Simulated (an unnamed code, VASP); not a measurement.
## Hf2Pd2Se2Br2O3 in VASP and in the unnamed code

The input INCAR:

```
SYSTEM = Hf2Pd2Se2Br2O3
  ALGO = Normal
  EDIFF = 1E-6
  ENCUT = 520
  GGA = RE
  ISIF = 2
  ISMEAR = -1
  LASPH = .TRUE.
  LCHARG = .FALSE.
  LREAL = .FALSE.
  LWAVE = .FALSE.
  NBANDS = 53
  NELM = 80
  PREC = Accurate
  SIGMA = 0.05
```

File KPOINTS:

```
k-points
0
G
  4 4 2
  0 0 0
```

File POSCAR:

```
Hf2Pd2Se2Br2O3
1.0
    5.7589900000      0.0000000000      0.0000000000
   -2.8794900000      4.9874300000      0.0000000000
    0.0000000000      0.0000000000      8.5254700000
Hf Pd Se Br O
2 2 2 2 3
Direct
    0.3333300000      0.6666700000      0.5420100000
    0.6666700000      0.3333300000      0.5420100000
    0.3333300000      0.6666700000      0.1288000000
    0.6666700000      0.3333300000      0.1288000000
    0.3333300000      0.6666700000      0.8557200000
    0.6666700000      0.3333300000      0.8557200000
    0.0000000000      0.0000000000      0.1389500000
    0.0000000000      0.0000000000      0.6538400000
    0.5000000000      0.0000000000      0.4296300000
    0.0000000000      0.5000000000      0.4296300000
    0.5000000000      0.5000000000      0.4296300000
```

Contents of input.yaml:

```yaml
crystal:
  lattice:
    - [5.75899, 0.0, 0.0]
    - [-2.87949, 4.98743, 0.0]
    - [0.0, 0.0, 8.52547]
  atoms:
    - { symbol: Hf, position: [0.33333, 0.66667, 0.54201] }
    - { symbol: Hf, position: [0.66667, 0.33333, 0.54201] }
    - { symbol: Pd, position: [0.33333, 0.66667, 0.1288] }
    - { symbol: Pd, position: [0.66667, 0.33333, 0.1288] }
    - { symbol: Se, position: [0.33333, 0.66667, 0.85572] }
    - { symbol: Se, position: [0.66667, 0.33333, 0.85572] }
    - { symbol: Br, position: [0.0, 0.0, 0.13895] }
    - { symbol: Br, position: [0.0, 0.0, 0.65384] }
    - { symbol: O, position: [0.5, 0.0, 0.42963] }
    - { symbol: O, position: [0.0, 0.5, 0.42963] }
    - { symbol: O, position: [0.5, 0.5, 0.42963] }
kpoints:
  mp_grid: { grid: [4, 4, 2] }
  band_path:
    path:
      - [0.0, 0.0, 0.0]
      - [0.5, 0.0, 0.0]
      - [0.3333333333, 0.3333333333, 0.0]
      - [0.0, 0.0, 0.0]
      - [0.0, 0.0, 0.5]
      - [0.5, 0.0, 0.5]
      - [0.3333333333, 0.3333333333, 0.5]
      - [0.0, 0.0, 0.5]
    npoints: 12
scf:
  occupations: { method: fermi_dirac, width: 0.05 }
hamiltonian:
  xc: revpbe
  pseudopotentials: { kind: all_electron, lapw: { basis_error: 0.002 } }
output:
  forces: true
  stress: true
  eigenvalues: true
```

Alike in both runs: functional revPBE; k mesh 4 × 4 × 2; occupations fermi-dirac, width 0.05 eV; no spin polarisation.

|  | VASP | unnamed code |
| --- | --- | --- |
| version | VASP 6.6.1 | unnamed code |
| potentials or method | VASP PAW PBE potentials, release 64 (Hf_pv, Pd, Se, Br, O), cutoff 520 eV | all-electron LAPW, scalar-relativistic |
| task | single point | band structure |

The unnamed code gave:

```
gap on the k mesh at the Fermi level (eV)                     : none
pressure (GPa)                                                : 1.7
traceless stress, the component that is largest in VASP (GPa) : 0.05
rms of the force components (eV/Å)                            : 0.026
```

Problem. Estimate VASP's values.

Solution. gap on the k mesh at the Fermi level (eV): none; pressure (GPa): 1.4; traceless stress, the component that is largest in VASP (GPa): 0.09; rms of the force components (eV/Å): 0.029.

VASP's potentials were made for PBE, not for revPBE. Atom by atom the forces differ by 0.052 eV/Å (rms over components). A gap of «none» marks a metal or a gap that the smearing closes. The unnamed code ran all-electron here, and VASP with PAW potentials.

The k mesh is coarse, so the values compare programs but aren't converged. Neither program's run includes spin-orbit coupling. Noted on the unnamed code's run: the k mesh is thin for a metal, which can move the energy by tens of meV per atom.

How long it took:

|  | VASP | unnamed code |
| --- | --- | --- |
| wall time | not given | 126 s |
| run on | 1 core | 8 threads |
| processor | AMD EPYC 7R13 (Zen 3) | Intel Xeon 6975P-C (Granite Rapids) |
| launch command | `mpirun -np 1 vasp_std > vasp.out` | `dft run input.yaml --threads 8 --pin off --max-ram 24576MiB --backend cpu --events-out ev --progress --plain --runs-dir out` |

Each run was timed once on a host shared with other jobs, which can slow it. A run may also have computed things that aren't shown. The unnamed code was a development build.
